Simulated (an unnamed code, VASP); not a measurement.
Two plane-wave programs on CaF2

```
CELL_PARAMETERS angstrom
0.00000 2.73160 2.73160
2.73160 0.00000 2.73160
2.73160 2.73160 0.00000
ATOMIC_POSITIONS crystal
Ca 0.00000 0.00000 0.00000
F 0.25000 0.25000 0.25000
F 0.75000 0.75000 0.75000
```

Alike in both runs: task relaxation of cell and atoms; functional PBE; k mesh 6 × 6 × 6; occupations gaussian, width 0.02 eV; no spin polarisation.

|  | VASP | unnamed code |
| --- | --- | --- |
| version | VASP 6.6.1 | unnamed code |
| potentials or method | VASP PAW PBE potentials, release 64 (Ca_sv, F) | scalar-relativistic, plane waves, PAW |
| plane-wave cutoff (eV) | 600 | 420 |
| valence electrons in the cell | 24 | 24 |

|  | VASP | unnamed code | unnamed code less VASP |
| --- | --- | --- | --- |
| gap on the k mesh at the Fermi level, each at its own relaxed structure (eV) | 7.11 | 7.14 | +0.030 |
| relaxed volume (Å³/atom) | 13.97 | 13.95 | -0.028 |
| relaxed length of the cell vector where the two differ most in proportion (Å) | 3.899 | 3.897 | -0.0026 |

Cost of the runs:

|  | VASP | unnamed code |
| --- | --- | --- |
| wall time | not given | 1.9 s |
| run on | 1 core | 4 threads |
| processor | Intel Xeon 8259CL | Arm Neoverse V2 |
| launch command | `mpirun -np 1 vasp_std > vasp.out` | `dft run input.yaml --threads 4 --pin off --max-ram 10240MiB --backend cpu --events-out ev --progress --plain --runs-dir out` |

Each time is that of a single run on a shared host, so it is rough. The unnamed code's time covers its whole relaxation, of 6 steps. The unnamed code was a development build. These times show the scale of the cost.
